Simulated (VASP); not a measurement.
Write the native input for VASP 6.6.1 that does the following.

```yaml
Task: single point
Functional: PBE
Potentials_or_basis: VASP PAW PBE potentials, release 64 (W_sv, S)
Cutoff: 500 eV
k_mesh: 1 × 1 × 1, shifted
Occupations: fermi-dirac, width 0.01 eV
Spin: no spin polarisation
Dipole_correction: no
Further_INCAR_settings: LREAL = Auto; ALGO = Normal; EDIFF = 1e-06; NBANDS = 354
```

The structure of WS2 lies in POSCAR:

```
WS2
1.0
    9.3812495129      5.4162668230      0.0000000000
   -9.3812494189      5.4162669859      0.0000000000
    0.0000000000      0.0000000000     12.1647637100
W S
24 48
Direct
    0.0001368060      0.3334701393      0.2501292246
    0.1668034727      0.1668034727      0.2501292246
    0.3334701393      0.0001368060      0.2501292246
   -0.0001368060      0.1665298607      0.7498707754
    0.1665298607     -0.0001368060      0.7498707754
    0.3331965273      0.3331965273      0.7498707754
    0.0001368060      0.8334701393      0.2501292246
    0.1668034727      0.6668034727      0.2501292246
    0.3334701393      0.5001368060      0.2501292246
   -0.0001368060      0.6665298607      0.7498707754
    0.1665298607      0.4998631940      0.7498707754
    0.3331965273      0.8331965273      0.7498707754
    0.5001368060      0.3334701393      0.2501292246
    0.6668034727      0.1668034727      0.2501292246
    0.8334701393      0.0001368060      0.2501292246
    0.4998631940      0.1665298607      0.7498707754
    0.6665298607     -0.0001368060      0.7498707754
    0.8331965273      0.3331965273      0.7498707754
    0.5001368060      0.8334701393      0.2501292246
    0.6668034727      0.6668034727      0.2501292246
    0.8334701393      0.5001368060      0.2501292246
    0.4998631940      0.6665298607      0.7498707754
    0.6665298607      0.4998631940      0.7498707754
    0.8331965273      0.8331965273      0.7498707754
   -0.0002055113      0.3331278221      0.6198153593
    0.1664611554      0.1664611554      0.6198153593
    0.3331278221     -0.0002055113      0.6198153593
    0.0002205442      0.1668872109      0.1200369666
    0.1668872109      0.0002205442      0.1200369666
    0.3335538776      0.3335538776      0.1200369666
   -0.0002205442      0.3331127891      0.8799630334
    0.1664461224      0.1664461224      0.8799630334
    0.3331127891     -0.0002205442      0.8799630334
    0.0002055113      0.1668721779      0.3801846407
    0.1668721779      0.0002055113      0.3801846407
    0.3335388446      0.3335388446      0.3801846407
   -0.0002055113      0.8331278221      0.6198153593
    0.1664611554      0.6664611554      0.6198153593
    0.3331278221      0.4997944887      0.6198153593
    0.0002205442      0.6668872109      0.1200369666
    0.1668872109      0.5002205442      0.1200369666
    0.3335538776      0.8335538776      0.1200369666
   -0.0002205442      0.8331127891      0.8799630334
    0.1664461224      0.6664461224      0.8799630334
    0.3331127891      0.4997794558      0.8799630334
    0.0002055113      0.6668721779      0.3801846407
    0.1668721779      0.5002055113      0.3801846407
    0.3335388446      0.8335388446      0.3801846407
    0.4997944887      0.3331278221      0.6198153593
    0.6664611554      0.1664611554      0.6198153593
    0.8331278221     -0.0002055113      0.6198153593
    0.5002205442      0.1668872109      0.1200369666
    0.6668872109      0.0002205442      0.1200369666
    0.8335538776      0.3335538776      0.1200369666
    0.4997794558      0.3331127891      0.8799630334
    0.6664461224      0.1664461224      0.8799630334
    0.8331127891     -0.0002205442      0.8799630334
    0.5002055113      0.1668721779      0.3801846407
    0.6668721779      0.0002055113      0.3801846407
    0.8335388446      0.3335388446      0.3801846407
    0.4997944887      0.8331278221      0.6198153593
    0.6664611554      0.6664611554      0.6198153593
    0.8331278221      0.4997944887      0.6198153593
    0.5002205442      0.6668872109      0.1200369666
    0.6668872109      0.5002205442      0.1200369666
    0.8335538776      0.8335538776      0.1200369666
    0.4997794558      0.8331127891      0.8799630334
    0.6664461224      0.6664461224      0.8799630334
    0.8331127891      0.4997794558      0.8799630334
    0.5002055113      0.6668721779      0.3801846407
    0.6668721779      0.5002055113      0.3801846407
    0.8335388446      0.8335388446      0.3801846407
```

One way to write it, as run:

INCAR

```
PREC     = Accurate       # precision mode
ENCUT    = 500            # plane-wave cutoff, eV
EDIFF    = 1E-6           # SCF threshold, eV
ISMEAR   = -1             # smearing method
SIGMA    = 0.01           # smearing width, eV
LREAL    = Auto         
LASPH    = True           # aspherical terms in the spheres
NELM     = 120            # most SCF steps
ALGO     = Normal         # electronic algorithm
ISIF     = 2              # what is computed and relaxed
LWAVE    = False          # write WAVECAR
LCHARG   = False          # write CHGCAR
GGA      = PE             # functional
NBANDS   = 354            # bands
GGA_COMPAT= False
```

KPOINTS

```
Automatic mesh
0
Gamma
  1 1 1
  0.25 0.25 0.25
```

Potentials or basis: VASP PAW PBE potentials, release 64 (W_sv, S).

Run with:

```sh
$ cat potpaw_PBE.64/W_sv/POTCAR potpaw_PBE.64/S/POTCAR > POTCAR
$ mpirun -np 1 vasp_std > vasp.out
```

Results of the run:

The pressure is 5.9 GPa, the largest force is 0.019 eV/Å and the band gap on the k mesh is 2.03 eV.

Caveat: the cell stands under pressure; spin-orbit coupling is left out, which moves the levels of the heavy elements; a shifted mesh leaves out Γ, where band edges can lie; this functional lacks dispersion, which binds layers or chains, so the pressure and a relaxed spacing across them are unreliable.

It took 120 min on 1 thread of AMD EPYC 7R13, on a shared host, peak memory 1.7 GiB.
